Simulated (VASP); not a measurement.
A run of VASP 6.6.1 is set up as follows.

The input INCAR:

```
SYSTEM = BaLiF3
ALGO     = Normal         ! electronic algorithm
EDIFF    = 1E-6           ! SCF threshold, eV
ENCUT    = 750            ! plane-wave cutoff, eV
GGA      = CA             ! functional
GGA_COMPAT= .False.      
ISIF     = 2              ! what is computed and relaxed
ISMEAR   = 0              ! smearing method
LASPH    = .True.         ! aspherical terms in the spheres
LCHARG   = .False.        ! write CHGCAR
LREAL    = .False.        ! projectors in reciprocal space
LWAVE    = .False.        ! write WAVECAR
NBANDS   = 25             ! bands
NELM     = 120            ! most SCF steps
PREC     = Accurate       ! precision mode
SIGMA    = 0.02           ! smearing width, eV
```

Contents of KPOINTS:

```
k-points
0
Gamma
  6 6 6
  0 0 0
```

File POSCAR:

```
BaLiF3
1.0
    3.8879961879      0.0000000000      0.0000000000
    0.0000000000      3.8879961879      0.0000000000
    0.0000000000      0.0000000000      3.8879961879
Ba Li F
1 1 3
Direct
    0.0000000000      0.0000000000      0.0000000000
    0.5000000000      0.5000000000      0.5000000000
    0.0000000000      0.5000000000      0.5000000000
    0.5000000000      0.5000000000      0.0000000000
    0.5000000000      0.0000000000      0.5000000000
```

Potentials or basis: VASP PAW LDA potentials, release 64 (Ba_sv, Li_sv, F).

Run with:

```console
$ cat potpaw_LDA.64/Ba_sv/POTCAR potpaw_LDA.64/Li_sv/POTCAR potpaw_LDA.64/F/POTCAR > POTCAR
$ mpirun -np 1 vasp_std > vasp.out
```

(1) Predict the band gap on the k mesh.

(2) What does it give for the pressure?

Answers

(1) 6.57 eV.

(2) 1.2 GPa.

Caveat: spin-orbit coupling is left out, which moves the levels of the heavy elements.

Timing: the LDA single point behind this (5 atoms in its input) took 43 s of wall time on one MPI rank of Intel Xeon (Emerald Rapids). The host was shared with other jobs, which can slow a run.
